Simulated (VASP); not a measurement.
Runs of VASP 6.6.1 on Li2ClF. Symmetry: P4/mmm, No. 123, tetragonal system. Conventional cell: a = 3.343 Å, b = 3.343 Å, c = 4.601 Å, α = 90.00°, β = 90.00°, γ = 90.00°. Within 3.0 Å of F (site symmetry 4/mmm) lie 6 Li at 2.30 to 2.36 Å. Li (site symmetry 4/mmm) has 2 F at 2.30 Å and 4 Cl at 2.36 Å within 3.0 Å. Li (site symmetry 4/mmm) has 2 Cl at 2.30 Å and 4 F at 2.36 Å within 3.0 Å. Within 3.0 Å of Cl (site symmetry 4/mmm) lie 6 Li at 2.30 to 2.36 Å. 

```tsv
level	potentials or basis	cutoff (eV)	grid for exact exchange (PRECFOCK)	share of exact exchange	screening parameter	gap on the mesh (eV)	pressure (GPa)
r2SCAN	VASP PAW PBE potentials, release 64 (F, Li_sv, Cl)	830	-	-	-	7.30	(c)
LDA	VASP PAW LDA potentials, release 64 (F, Li_sv, Cl)	750	-	-	-	(a)	-3.4
PBE	VASP PAW PBE potentials, release 64 (F, Li_sv, Cl)	750	-	-	-	6.60	1.2
HSE06	VASP PAW PBE potentials, release 64 (F, Li_sv, Cl)	650	Normal	0.25	0.2079 1/Å	8.06	(b)
```

Alike in all rows: task single point; no spin polarisation; cell as given; k mesh 4 × 4 × 4; smearing gaussian 0.01 eV.

Fill in the values left out.

(a) 6.19; (b) 0.0; (c) -0.3.

Caveats: all runs use coarse meshes; the PAW data sets were made with another functional, which shifts forces and pressure a little (at least some runs).

A k mesh can miss the band edges.

Wall time of the runs with 4 atoms in the input: LDA single point, 36 s; PBE single point, 44 s; r2SCAN single point, 2.5 min; HSE06 single point, 34 min. They ran on one MPI rank of Intel Xeon 8259CL. Launch command: `mpirun -np 1 vasp_std > vasp.out`. This isn't a like-for-like benchmark. The hosts were shared with other jobs, which can slow a run.
